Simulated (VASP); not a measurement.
# TiH (Pm-3m) in VASP: a series of runs, part 2 of 2

VASP 6.6.1. Earlier steps stand in the parts before.

## (4) Single point, PBE

This run uses another cell than the first one, of 7.81 Å³/atom.

The input, INCAR:

```
SYSTEM = TiH
  PREC = Accurate
  ENCUT = 500
  EDIFF = 1E-6
  ISMEAR = 0
  SIGMA = 0.1
  LREAL = .False.
  LASPH = .True.
  NELM = 120
  ALGO = Normal
  ISIF = 2
  LWAVE = .False.
  LCHARG = .False.
  GGA = PE
  NBANDS = 14
  GGA_COMPAT = .False.
```

The input, KPOINTS:

```
Automatic mesh
0
Gamma
  18 18 18
  0 0 0
```

The input, POSCAR:

```
TiH
1.0
    2.5000448787      0.0000000000      0.0000000000
    0.0000000000      2.5000448787      0.0000000000
    0.0000000000      0.0000000000      2.5000448787
Ti H
1 1
Direct
    0.0000000000      0.0000000000      0.0000000000
    0.5000000000      0.5000000000      0.5000000000
```

Potentials or basis: VASP PAW PBE potentials, release 64 (Ti_sv, H).

The run is started by

```sh
$ cat potpaw_PBE.64/Ti_sv/POTCAR potpaw_PBE.64/H/POTCAR > POTCAR
$ mpirun -np 1 vasp_std > vasp.out
```

OUTCAR:

```text
SYSTEM = TiH
   PREC = Accurate
   ENCUT = 500
   EDIFF = 1E-6
   ISMEAR = 0
   LREAL = .False.
   LASPH = .True.
   NELM = 120
   ISIF = 2
   GGA = PE

 ion  position               nearest neighbor table
   1  0.000  0.000  0.000-
   2  0.500  0.500  0.500-

  LATTYP: Found a simple cubic cell.
 ALAT       =     2.5000448787

  Lattice vectors:

 A1 = (   2.5000448787,   0.0000000000,   0.0000000000)
 A2 = (   0.0000000000,   2.5000448787,   0.0000000000)
 A3 = (   0.0000000000,   0.0000000000,   2.5000448787)

Analysis of symmetry for initial positions (statically):
=====================================================================
 Subroutine PRICEL returns:
 Original cell was already a primitive cell.

 Routine SETGRP: Setting up the symmetry group for a
 simple cubic supercell.

 Subroutine GETGRP returns: Found 48 space group operations
 (whereof 48 operations were pure point group operations)
 out of a pool of 48 trial point group operations.

The static configuration has the point symmetry O_h .

Analysis of symmetry for dynamics (positions and initial velocities):
=====================================================================
 Subroutine PRICEL returns:
 Original cell was already a primitive cell.

 Routine SETGRP: Setting up the symmetry group for a
 simple cubic supercell.

 Subroutine GETGRP returns: Found 48 space group operations
 (whereof 48 operations were pure point group operations)
 out of a pool of 48 trial point group operations.

The dynamic configuration has the point symmetry O_h .

 Subroutine INISYM returns: Found 48 space group operations
 (whereof 48 operations are pure point group operations),
 and found     1 'primitive' translations

----------------------------------------------------------------------------------------

                                     Primitive cell
[... 113 lines left out ...]
  Fermi-wavevector in a.u.,A,eV,Ry     =   1.539719  2.909647 32.255804  2.370735
  Thomas-Fermi vector in A             =   2.645907
   LORBIT       =      0    0 simple, 1 ext, 2 COOP (PROOUT), +10 PAW based schemes
   GGA     = PE    functional components
   LHFCALC =     F    Hartree Fock is set to
   AEXX    =    0.0000 exact exchange contribution
   IVDW    =     0    specifies the selected vdW correction
   LEPSILON=     F    determine dielectric tensor
   LRPA    =     F    only Hartree local field effects (RPA)
 non-spin polarized calculation
 Gauss-broadening in eV      SIGMA  =   0.10
  energy-cutoff  :      500.00
  volume of cell :       15.63
 maximum number of plane-waves:       432
   NGX =  9   NGY =  9   NGZ =  9

 number of electron      13.0000000 magnetization

 Free energy of the ion-electron system (eV)
  ---------------------------------------------------
  ext. energy  EPLUGINS =         0.00000000
  ---------------------------------------------------
  free energy    TOTEN  =       -10.57655987 eV

  energy without entropy =      -10.57174753  energy(sigma->0) =      -10.57415370

 E-fermi :  10.6348     XC(G=0): -12.6252

 val. band max:       10.6256220549   @ k =   0.5000   0.1667   0.1111
 cond. band min:      10.6383119994   @ k =   0.2222   0.2222   0.1667
 fundamental gap:      0.0126899445
 Fermi energy:        10.6347562961

 k-point     1 :       0.0000    0.0000    0.0000
  band No.  band energies     occupation
      1     -45.7302      2.00000
      2     -21.2469      2.00000
      3     -21.2469      2.00000
      4     -21.2469      2.00000
      5       0.3259      2.00000
      6       8.7336      2.00000
      7       8.7336      2.00000
      8      15.2439      0.00000
      9      15.2439      0.00000
     10      15.2440      0.00000
     11      23.6972      0.00000
     12      25.7905      0.00000
     13      25.7905      0.00000
     14      25.7905      0.00000
[... 377 lines left out ...]
      1     -45.5309      2.00000
      2     -22.3335      2.00000
      3     -21.3141      2.00000
      4     -21.1316      2.00000
      5       3.0440      2.00000
      6       9.2783      2.00000
      7       9.8085      2.00000
      8      12.9810      0.00000
      9      13.2289      0.00000
     10      15.1153      0.00000
     11      18.4180      0.00000
     12      24.6767      0.00000
     13      28.2796      0.00000
     14      30.6162      0.00000

 [... further k-points ...]
[... 5 lines left out ...]
  --------------------------------------------------------------------------------------
  -------------------------------------------------------------------------------------
  Total        2.8923426      2.8923426      2.8923426      0.0000000      0.0000000     -0.0000000
  in kB      296.5629573    296.5629573    296.5629573      0.0000000      0.0000000     -0.0000000
  external PRESSURE =     296.5629573 kB  Pullay stress =       0.0000000 kB

 VOLUME and BASIS-vectors are now :
 -----------------------------------------------------------------------------
  energy-cutoff  :      500.00
  volume of cell :       15.63
      direct lattice vectors                 reciprocal lattice vectors
     2.500044879  0.000000000  0.000000000     0.399992820  0.000000000  0.000000000
     0.000000000  2.500044879  0.000000000     0.000000000  0.399992820  0.000000000
     0.000000000  0.000000000  2.500044879     0.000000000  0.000000000  0.399992820

 POSITION                                       TOTAL-FORCE (eV/Angst)
 -----------------------------------------------------------------------------------
      0.00000      0.00000      0.00000         0.000000      0.000000      0.000000
      1.25002      1.25002      1.25002         0.000000      0.000000      0.000000
 -----------------------------------------------------------------------------------
    total drift:                                0.000000      0.000000      0.000000

  FREE ENERGIE OF THE ION-ELECTRON SYSTEM (eV)
  ---------------------------------------------------
  free  energy   TOTEN  =       -10.5765598678 eV

  energy  without entropy=      -10.5717475316  energy(sigma->0) =      -10.57415370
```

OSZICAR:

```text
N       E                     dE             d eps       ncg     rms          rms(c)
DAV:   1     0.922787841093E+02    0.92279E+02   -0.62743E+03  6204   0.107E+03
DAV:   2    -0.716264631612E+01   -0.99441E+02   -0.94838E+02  6376   0.289E+02
DAV:   3    -0.112351663234E+02   -0.40725E+01   -0.40011E+01  8160   0.599E+01
DAV:   4    -0.113231892967E+02   -0.88023E-01   -0.87902E-01  7006   0.790E+00
DAV:   5    -0.113249614919E+02   -0.17722E-02   -0.17721E-02  7710   0.995E-01    0.119E+01
DAV:   6    -0.105324071216E+02    0.79255E+00   -0.14999E+00  6862   0.172E+01    0.407E+00
DAV:   7    -0.105529116014E+02   -0.20504E-01   -0.90601E-02  7312   0.224E+00    0.220E+00
DAV:   8    -0.105761383000E+02   -0.23227E-01   -0.44198E-02  7202   0.197E+00    0.241E-01
DAV:   9    -0.105767190081E+02   -0.58071E-03   -0.46595E-03  7514   0.558E-01    0.144E-01
DAV:  10    -0.105765703375E+02    0.14867E-03   -0.37480E-04  6430   0.188E-01    0.519E-02
DAV:  11    -0.105765586109E+02    0.11727E-04   -0.39549E-05  7410   0.798E-02    0.162E-02
DAV:  12    -0.105765600947E+02   -0.14838E-05   -0.88107E-06  6424   0.273E-02    0.755E-03
DAV:  13    -0.105765598678E+02    0.22697E-06   -0.44555E-07  5078   0.893E-03
   1 F= -.10576560E+02 E0= -.10574154E+02  d E =-.481234E-02
```

Wall time 27 s (1 thread of Intel Xeon (Emerald Rapids), shared host); peak memory 0.16 GiB.

Results:

- Free energy: -10.5766 eV
- Pressure: 29.7 GPa
- Band gap on the k mesh: zero (an odd number of electrons rules out a gap without spin polarisation)

Caveat: the cell stands under pressure; an odd number of electrons without spin polarisation forces a metal; a magnetic or distorted state may lie lower.

## (5) The runs side by side

```csv
task,cell,gap on the mesh (eV),pressure (GPa)
relaxation of cell and atoms,"relaxed to 30 GPa from a = 2.570 Å, 2 atoms",none,30.0
single point,"a = 2.543 Å, 2 atoms",none,19.7
single point,"a = 2.500 Å, 2 atoms",none,29.7
```

Alike in all rows: level PBE; potentials or basis VASP PAW PBE potentials, release 64 (Ti_sv, H); no spin polarisation; k mesh 18 × 18 × 18; cutoff (eV) 500; smearing gaussian 0.1 eV.

Caveats: an odd number of electrons without spin polarisation forces a metal; a magnetic or distorted state may lie lower; the cell stands under pressure (at least some runs); the cell is relaxed towards a set pressure, so the run minimises the enthalpy, not the energy (at least some runs).

Absolute energies hang on the potentials; compare differences alone.
